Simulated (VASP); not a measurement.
# NaSi16C16 (a cell with a defect) in VASP: a series of runs, part 2 of 3

VASP 6.6.1. Earlier steps stand in the parts before.

### 3 Single point, PBE

The input, INCAR:

```
PREC = Accurate
ENCUT = 520
EDIFF = 1E-6
ISMEAR = -1
SIGMA = 0.01
LREAL = Auto
LASPH = True
NELM = 100
ALGO = Normal
ISIF = 2
LWAVE = False
LCHARG = False
GGA = PE
NBANDS = 90
NELECT = 134.0
```

The input, KPOINTS:

```
Automatic mesh
0
Gamma
  1 1 1
  0.25 0.25 0.25
```

The input, POSCAR:

```
NaSi16C16
1.0
    6.1879230300      0.0000000600      0.0000000000
   -3.0939615600      5.3588985100      0.0000000000
    0.0000000000      0.0000000000     10.1287833600
Si C Na
16 16 1
Direct
    0.3371405940      0.1705813197      0.9466965241
    0.1712903417      0.3485022130      0.4335783326
    0.0083999395      0.0074199949      0.6480783295
   -0.0010359027      0.0053048215      0.2019636443
    0.3362335892      0.6704833042      0.9365593737
    0.1715693776      0.8345834468      0.4336432959
    0.0018025489      0.5026281044      0.6842670786
    0.0009497545      0.5059765537      0.1939774927
    0.8268068078      0.1849508716      0.9529476204
    0.6661868940      0.3385152670      0.4380313846
    0.4983023268      0.0029901611      0.6870162736
    0.4977271983      0.0041473019      0.1906706789
    0.8206314481      0.6391638029      0.9547159472
    0.6561910935      0.8337472621      0.4345837840
    0.4965875883      0.4984563461      0.6861921865
    0.4969705577      0.5041082538      0.1916224221
    0.3259616716      0.1631706551      0.7463850031
    0.1672788999      0.3436833123      0.2516407854
    0.0010893819      0.0053979376      0.4765664175
    0.0005661213      0.0038976293      0.0228888300
    0.3350696032      0.6685674254      0.7504682181
    0.1675387785      0.8377424916      0.2512401450
    0.0014538483      0.5053825884      0.4989820416
    0.0095023568      0.5078579104      0.0087291827
    0.8311675739      0.1763192470      0.7429151886
    0.6645747751      0.3390299250      0.2510773416
    0.4998522365      0.0047505975      0.5007796909
    0.4958582381      0.0012487585      0.0042887678
    0.8250600156      0.6491686573      0.7419001605
    0.6593331841      0.8365928095      0.2509830559
    0.4996177264      0.5037451194      0.5000024011
    0.4928748634      0.4993054012      0.0057670302
   -0.0486360015     -0.0280180707      0.8383688048
```

Potentials or basis: VASP PAW PBE potentials, release 64 (Si, C, Na_pv).

On the command line:

```bash
$ cat potpaw_PBE.64/Si/POTCAR potpaw_PBE.64/C/POTCAR potpaw_PBE.64/Na_pv/POTCAR > POTCAR
$ mpirun -np 1 vasp_std > vasp.out
```

OUTCAR:

```text
PREC = Accurate
   ENCUT = 520
   EDIFF = 1E-6
   ISMEAR = -1
   LREAL = Auto
   LASPH = True
   NELM = 100
   ISIF = 2
   GGA = PE
   NELECT = 134.0

 ion  position               nearest neighbor table
   1  0.337  0.171  0.947-  28 1.85  32 1.86  20 1.96  17 2.03  33 2.34  13 2.95   9 2.99  12 3.03
                            16 3.06   5 3.09   5 3.10
   2  0.171  0.349  0.434-  18 1.84  23 1.87  31 1.88  19 1.89   3 2.84   4 2.98   8 3.00  14 3.00
[... 779 lines left out ...]
  -------------------------------------------------------------------------------------
  Total       -1.5057244      1.6324191     31.8061457     -4.8133553     -0.4427248     -0.2628715
  in kB       -7.1825451      7.7868989    151.7203749    -22.9604703     -2.1118677     -1.2539389
  external PRESSURE =      50.7749096 kB  Pullay stress =       0.0000000 kB

 VOLUME and BASIS-vectors are now :
 -----------------------------------------------------------------------------
  energy-cutoff  :      520.00
  volume of cell :      335.88
      direct lattice vectors                 reciprocal lattice vectors
     6.187923030  0.000000060  0.000000000     0.161605112  0.093302757  0.000000000
    -3.093961560  5.358898510  0.000000000    -0.000000002  0.186605511  0.000000000
     0.000000000  0.000000000 10.128783360     0.000000000  0.000000000  0.098728541

 POSITION                                       TOTAL-FORCE (eV/Angst)
 -----------------------------------------------------------------------------------
      1.55843      0.91413      9.58888        -0.089942      0.061389     -0.046091
     -0.01832      1.86759      4.39162         0.121723     -0.063044      0.001787
      0.02902      0.03976      6.56424        -0.022796     -0.003186     -0.096209
      6.16510      0.02843      2.04565        -0.092739      0.072600     -0.010124
      0.00614      3.59305      9.48621        -0.106348      0.061871      0.003667
     -1.52051      4.47245      4.39228         0.125037     -0.054849     -0.015802
[... 25 lines left out ...]
      1.50504      2.67573      0.05841         0.060222     -0.042736     -0.059745
      2.87969      5.20875      8.49166         0.094572     -0.022928      0.020093
 -----------------------------------------------------------------------------------
    total drift:                                0.046029     -0.072410     -0.004347

  FREE ENERGIE OF THE ION-ELECTRON SYSTEM (eV)
  ---------------------------------------------------
  free  energy   TOTEN  =      -247.5409426518 eV

  energy  without entropy=     -247.5409426518  energy(sigma->0) =     -247.54094265
```

stdout:

```text
POSCAR found type information on POSCAR SiC Na
 POSCAR found :  3 types and      33 ions
 scaLAPACK will be used
 LDA part: xc-table for (Slater+PW92), standard interpolation
 POSCAR, INCAR and KPOINTS ok, starting setup
 FFT: planning ... GRIDC
 FFT: planning ... GRID_SOFT
 FFT: planning ... GRID
 WAVECAR not read
 entering main loop
 the old and the new charge density differ
 old charge density:   135.00000 new  134.00000
    0.347E+01
```

Wall time 7.8 min (1 thread of Intel Xeon Platinum 8488C (Sapphire Rapids), shared host); peak memory 0.47 GiB.

Results:

| Item | Value |
| --- | --- |
| Free energy | -247.5409 eV |
| Largest force | 0.357 eV/Å |

Forces on the atoms (eV/Å):
```
Si  -0.090  0.061 -0.046
Si   0.122 -0.063  0.002
Si  -0.023 -0.003 -0.096
Si  -0.093  0.073 -0.010
Si  -0.106  0.062  0.004
Si   0.125 -0.055 -0.016
Si   0.114 -0.060  0.010
Si  -0.102  0.079 -0.034
Si  -0.219  0.078  0.103
Si   0.105 -0.065 -0.004
Si   0.169 -0.009 -0.016
Si  -0.103  0.062 -0.009
Si  -0.057  0.047 -0.011
Si   0.127 -0.036 -0.004
Si   0.051 -0.105 -0.023
Si  -0.083  0.086  0.004
C   -0.141  0.162  0.067
C    0.158 -0.124  0.005
C   -0.116  0.037 -0.004
C   -0.028 -0.065  0.112
C   -0.173  0.037  0.007
C    0.186 -0.111  0.020
C   -0.097  0.023 -0.019
C    0.111 -0.140  0.049
C   -0.275  0.143 -0.176
C    0.173 -0.105  0.006
C   -0.093  0.041 -0.005
C    0.138 -0.005  0.024
C    0.008  0.088  0.048
C    0.179 -0.106 -0.008
C   -0.123  0.037  0.061
C    0.060 -0.043 -0.060
Na   0.095 -0.023  0.020
```

Levels at points of the mesh, in eV from the Fermi level:
```
           k point  band 63  band 64  band 65  band 66  band 67  band 68  band 69  band 70  band 71  band 72
(0.25, 0.25, 0.25)    -1.12    -0.91    -0.82    -0.64    -0.34     3.50     3.69     3.97     4.12     4.27
```

Caveat: the k points lie up to 0.59 Å⁻¹ apart; the cell carries a net charge on a neutralising background, which shifts energy and pressure; the cell is charged against a uniform background, so pressure and absolute levels hang on convention.

[end of part 2 of 3]
